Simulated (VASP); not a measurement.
# LaGa2Ge (P1) in VASP: single point with revPBE

Aim: the single point of LaGa2Ge with revPBE.

Program: VASP 6.6.1. These are calculated values, not measurements. Logs are shortened: lines on timing, memory, paths and dates and some standing lists are left out, and cuts for length are marked.

### 1 The cell of the first run

The typed cell holds 4 atoms: a = 4.248 Å, b = 4.607 Å, c = 4.412 Å, α = 89.42°, β = 89.71°, γ = 88.15°.

### 2 Single point, revPBE

Contents of INCAR:

```
  ALGO = Normal
  EDIFF = 1E-6
  ENCUT = 410
  GGA = RE
  GGA_COMPAT = F
  ISIF = 2
  ISMEAR = -1
  LASPH = T
  LCHARG = F
  LMAXMIX = 6
  LREAL = F
  LWAVE = F
  NBANDS = 34
  NELM = 200
  PREC = Accurate
  SIGMA = 0.1
```

Contents of KPOINTS:

```
k-points
0
Gamma
  4 4 4
```

Contents of POSCAR:

```
LaGa2Ge
1.0
    4.2470780000      0.0713060000      0.0108940000
    0.0713060000      4.6066900000      0.0225350000
    0.0108940000      0.0225350000      4.4121840000
Ga Ge La
2 1 1
Direct
    0.9347800000      0.5040200000      0.4864600000
    0.5218330000      0.0026410000      0.4706380000
    0.4856360000      0.4804950000      0.9927830000
    0.0034130000      0.9951180000      0.0188020000
```

Potentials or basis: VASP PAW PBE potentials, release 64 (Ga_d, Ge_d, La).

On the command line:

```sh
$ cat potpaw_PBE.64/Ga_d/POTCAR potpaw_PBE.64/Ge_d/POTCAR potpaw_PBE.64/La/POTCAR > POTCAR
$ mpirun -np 1 vasp_std > vasp.out
```

OUTCAR:

```text
EDIFF = 1E-6
   ENCUT = 410
   GGA = RE
   ISIF = 2
   ISMEAR = -1
   LASPH = T
   LREAL = F
   NELM = 200
   PREC = Accurate

 ion  position               nearest neighbor table
   1  0.935  0.504  0.486-   2 2.85   3 2.91   4 3.07   4 3.14   4 3.30
   2  0.522  0.003  0.471-   1 2.85   4 2.85   4 2.98   4 3.17   4 3.26
   3  0.486  0.480  0.993-   1 2.91   4 3.08   4 3.09   4 3.09   4 3.29
   4  0.003  0.995  0.019-   2 2.85   2 2.98   1 3.07   3 3.08   3 3.09   3 3.09   1 3.14   2 3.17
                             2 3.26   3 3.29   1 3.30

  LATTYP: Found a triclinic cell.
 ALAT       =     6.4111787956
 B/A-ratio  =     0.6882127511
 C/A-ratio  =     0.9615977158
 COS(alpha) =     0.0039731811
 COS(beta)  =     0.5238157312
 COS(gamma) =     0.6954249575

  Lattice vectors:

 A1 = (  -0.0822000000,  -4.6292250000,  -4.4347190000)
 A2 = (  -0.0108940000,  -0.0225350000,  -4.4121840000)
 A3 = (   4.1757720000,  -4.5353840000,  -0.0116410000)

Analysis of symmetry for initial positions (statically):
=====================================================================
 Subroutine PRICEL returns:
 Original cell was already a primitive cell.

 Routine SETGRP: Setting up the symmetry group for a
 triclinic supercell.

 Subroutine GETGRP returns: Found  1 space group operations
 (whereof  1 operations were pure point group operations)
 out of a pool of  2 trial point group operations.

The static configuration has the point symmetry C_1 .

Analysis of symmetry for dynamics (positions and initial velocities):
=====================================================================
 Subroutine PRICEL returns:
 Original cell was already a primitive cell.

 Routine SETGRP: Setting up the symmetry group for a
 triclinic supercell.

 Subroutine GETGRP returns: Found  1 space group operations
 (whereof  1 operations were pure point group operations)
 out of a pool of  2 trial point group operations.

The dynamic configuration has the point symmetry C_1 .

 Subroutine INISYM returns: Found  1 space group operations
 (whereof  1 operations are pure point group operations),
 and found     1 'primitive' translations

----------------------------------------------------------------------------------------

                                     Primitive cell
[... 85 lines left out ...]
 SYSTEM =  unknown system
   PREC   = accura    normal or accurate (medium, high low for compatibility)
   ISTART =      0    job   : 0-new  1-cont  2-samecut
   ICHARG =      2    charge: 1-file 2-atom 10-const
   ISPIN  =      1    spin polarized calculation?
   LNONCOLLINEAR =      F non collinear calculations
   LSORBIT =      F    spin-orbit coupling
   LASPH  =      T    aspherical Exc in radial PAW
   ENCUT  =  410.0 eV  30.13 Ry    5.49 a.u.   7.01  7.61  7.28*2*pi/ulx,y,z
   NELM   =    200;   NELMIN=  2; NELMDL= -5     # of ELM steps
   EDIFF  = 0.1E-05   stopping-criterion for ELM
   LREAL  =      F    real-space projection
   EDIFFG = 0.1E-04   stopping-criterion for IOM
   NSW    =      0    number of steps for IOM
   IBRION =     -1    ionic relax: 0-MD 1-quasi-New 2-CG
   NFREE  =      0    steps in history (QN), initial steepest desc. (CG)
   ISIF   =      2    stress and relaxation
   ISYM   =      2    0-nonsym 1-usesym 2-fastsym
   POTIM  = 0.5000    time-step for ionic-motion
   TEBEG  =    0.0;   TEEND  =   0.0 temperature during run
   PSTRESS=    0.0 pullay stress
   NELECT =      51.0000    total number of electrons
   NUPDOWN=      -1.0000    fix difference up-down
   EMIN   =  10.00;   EMAX   =-10.00  energy-range for DOS
   EFERMI =   0.00;   METHOD = LEGACY
   ISMEAR =    -1;   SIGMA  =   0.10  broadening in eV -4-tet -1-fermi 0-gaus
   EFERMI_NEDOS =   21; number of points for ismear=-14 and -15
   IALGO  =     38    algorithm
   IMIX   =      4    mixing-type and parameters
     AMIX     =   0.40;   BMIX     =  1.00
     AMIX_MAG =   1.60;   BMIX_MAG =  1.00
  volume/ion in A,a.u.               =      21.57       145.59
  Fermi-wavevector in a.u.,A,eV,Ry     =   1.373819  2.596141 25.679329  1.887377
  Thomas-Fermi vector in A             =   2.499301
   LORBIT       =      0    0 simple, 1 ext, 2 COOP (PROOUT), +10 PAW based schemes
   GGA     = RE    functional components
   LHFCALC =     F    Hartree Fock is set to
   AEXX    =    0.0000 exact exchange contribution
   IVDW    =     0    specifies the selected vdW correction
   LEPSILON=     F    determine dielectric tensor
   LRPA    =     F    only Hartree local field effects (RPA)
 non-spin polarized calculation
  energy-cutoff  :      410.00
  volume of cell :       86.30
 maximum number of plane-waves:      1644
   NGX = 15   NGY = 15   NGZ = 15

 number of electron      51.0000011 magnetization

 Free energy of the ion-electron system (eV)
  ---------------------------------------------------
  ext. energy  EPLUGINS =         0.00000000
  ---------------------------------------------------
  free energy    TOTEN  =       -15.71050740 eV

  energy without entropy =      -15.64146906  energy(sigma->0) =      -15.67598823

 E-fermi :   7.2324     XC(G=0): -10.7941

 val. band max:        7.1956338732   @ k =   0.5000   0.0000   0.5000
 cond. band min:       7.2409796638   @ k =   0.2500  -0.0000   0.0000
 fundamental gap:      0.0453457906
 Fermi energy:         7.2323723326

 k-point     1 :       0.0000    0.0000    0.0000
  band No.  band energies     occupation
      1     -24.8781      2.00000
      2     -17.1242      2.00000
      3     -17.1068      2.00000
      4     -17.0981      2.00000
      5     -17.0683      2.00000
      6     -17.0528      2.00000
[... 877 lines left out ...]
     33      10.0980      0.00000
     34      10.4479      0.00000

 [... further k-points ...]
[... 5 lines left out ...]
  --------------------------------------------------------------------------------------
  -------------------------------------------------------------------------------------
  Total        4.4008673      0.1138539      2.9586281     -0.3502542     -0.3402433     -0.5926583
  in kB       81.7038134      2.1137419     54.9280803     -6.5026053     -6.3167493    -11.0029312
  external PRESSURE =      46.2485452 kB  Pullay stress =       0.0000000 kB

 VOLUME and BASIS-vectors are now :
 -----------------------------------------------------------------------------
  energy-cutoff  :      410.00
  volume of cell :       86.30
      direct lattice vectors                 reciprocal lattice vectors
     4.247078000  0.071306000  0.010894000     0.235518605 -0.003642790 -0.000562907
     0.071306000  4.606690000  0.022535000    -0.003642790  0.217137368 -0.001100023
     0.010894000  0.022535000  4.412184000    -0.000562907 -0.001100023  0.226652134

 POSITION                                       TOTAL-FORCE (eV/Angst)
 -----------------------------------------------------------------------------------
      4.01132      2.39948      2.16789         0.190364     -0.206425      0.470900
      2.22158      0.05998      2.08229        -0.577919      0.139775      1.150642
      2.10761      2.27049      4.39646         0.216287      0.248024     -0.036703
      0.08566      4.58487      0.10542         0.171269     -0.181374     -1.584839
 -----------------------------------------------------------------------------------
    total drift:                               -0.000799     -0.000986      0.000277

  FREE ENERGIE OF THE ION-ELECTRON SYSTEM (eV)
  ---------------------------------------------------
  free  energy   TOTEN  =       -15.7105073992 eV

  energy  without entropy=      -15.6414690572  energy(sigma->0) =      -15.67598823
```

It used 76 s of CPU time on 1 thread of Intel Xeon 8481C, on a shared host.

Results:

| Item | Value |
| --- | --- |
| Free energy | -15.7105 eV |
| Pressure | 4.6 GPa |
| Largest force | 1.604 eV/Å |
| Band gap on the k mesh | zero (an odd number of electrons rules out a gap without spin polarisation) |

Forces in eV/Å, atoms in the order of the input:
```
Ga   0.190 -0.206  0.471
Ga  -0.578  0.140  1.151
Ge   0.216  0.248 -0.037
La   0.171 -0.181 -1.585
```

Levels at points of the mesh, in eV from the Fermi level:
```
           k point  band 22  band 23  band 24  band 25  band 26  band 27  band 28  band 29
(0.00, 0.00, 0.00)    -3.73    -1.82    -1.73    -1.06     1.21     1.46     1.80     2.22
(0.50, 0.00, 0.00)    -3.88    -2.72    -2.06    -1.79     1.15     1.32     1.90     2.49
(0.00, 0.50, 0.00)    -3.62    -2.11    -1.85    -1.70     1.08     1.29     1.63     1.77
(0.50, 0.50, 0.00)    -5.09    -3.07    -0.89    -0.56     0.20     0.45     0.97     1.20
(0.00, 0.00, 0.50)    -2.66    -2.08    -1.42    -1.23     0.06     0.36     1.42     1.81
(0.50, 0.00, 0.50)    -4.91    -3.80    -1.80    -0.88    -0.04     1.00     1.53     1.69
(0.00, 0.50, 0.50)    -5.33    -3.65    -1.19    -0.50     0.96     1.61     1.75     1.87
(0.50, 0.50, 0.50)    -5.74    -3.84    -2.01    -1.34    -0.85     2.40     2.56     2.64
```

Caveat: the k points lie up to 0.37 Å⁻¹ apart, too coarse for converged energies and pressures of a metal; the PAW data sets were made with another functional, which shifts forces and pressure a little; spin-orbit coupling is left out, which moves the levels of the heavy elements.

The gap in the log of VASP goes by the Fermi energy; the results here count the filled bands.